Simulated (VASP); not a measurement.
Wanted: the native input for a VASP 6.6.1 run.

```
Task                   : single point
Functional             : PBE
Potentials or basis    : VASP PAW PBE potentials, release 64 (Si, Sn_d)
Cutoff                 : 500 eV
k mesh                 : 3 × 3 × 3
Occupations            : gaussian, width 0.2 eV
Spin                   : no spin polarisation
Dipole correction      : no
Further INCAR settings : ALGO = Normal; EDIFF = 1e-06; NBANDS = 61
```

The structure of SiSn7 lies in POSCAR:

```
SiSn7
1.0
    0.0000000000      5.6682487722      5.6682487722
    5.6682487722      0.0000000000      5.6682487722
    5.6682487722      5.6682487722      0.0000000000
Si Sn
1 7
Direct
    0.0000000000      0.0000000000      0.0000000000
    0.2319042888      0.7680957112      0.7680957112
    0.7680957112      0.2319042888      0.2319042888
    0.7680957112      0.2319042888      0.7680957112
    0.2319042888      0.7680957112      0.2319042888
    0.7680957112      0.7680957112      0.2319042888
    0.2319042888      0.2319042888      0.7680957112
    0.5000000000      0.5000000000      0.5000000000
```

The cell was generated, and may not be a known phase.

One way to write it, as run:

INCAR

```
SYSTEM = SiSn7
PREC     = Accurate       ! precision mode
ENCUT    = 500            ! plane-wave cutoff, eV
EDIFF    = 1E-6           ! SCF threshold, eV
ISMEAR   = 0              ! smearing method
SIGMA    = 0.2            ! smearing width, eV
LREAL    = .False.        ! projectors in reciprocal space
LASPH    = .True.         ! aspherical terms in the spheres
NELM     = 120            ! most SCF steps
ALGO     = Normal         ! electronic algorithm
ISIF     = 2              ! what is computed and relaxed
LWAVE    = .False.        ! write WAVECAR
LCHARG   = .False.        ! write CHGCAR
GGA      = PE             ! functional
NBANDS   = 61             ! bands
GGA_COMPAT= .False.
```

KPOINTS

```
Automatic mesh
0
Gamma
  3 3 3
  0 0 0
```

Potentials or basis: VASP PAW PBE potentials, release 64 (Si, Sn_d).

Command:

```bash
$ cat potpaw_PBE.64/Si/POTCAR potpaw_PBE.64/Sn_d/POTCAR > POTCAR
$ mpirun -np 1 vasp_std > vasp.out
```

It gave:

The pressure is 0.0 GPa, the largest force is 0.084 eV/Å and the band gap on the k mesh is zero (bands 51 and 52 overlap by 1.10 eV).

Caveat: spin-orbit coupling is left out, which moves the levels of the heavy elements.

It took 77 s on 1 thread of Intel Xeon 8481C, on a shared host, peak memory 0.49 GiB.
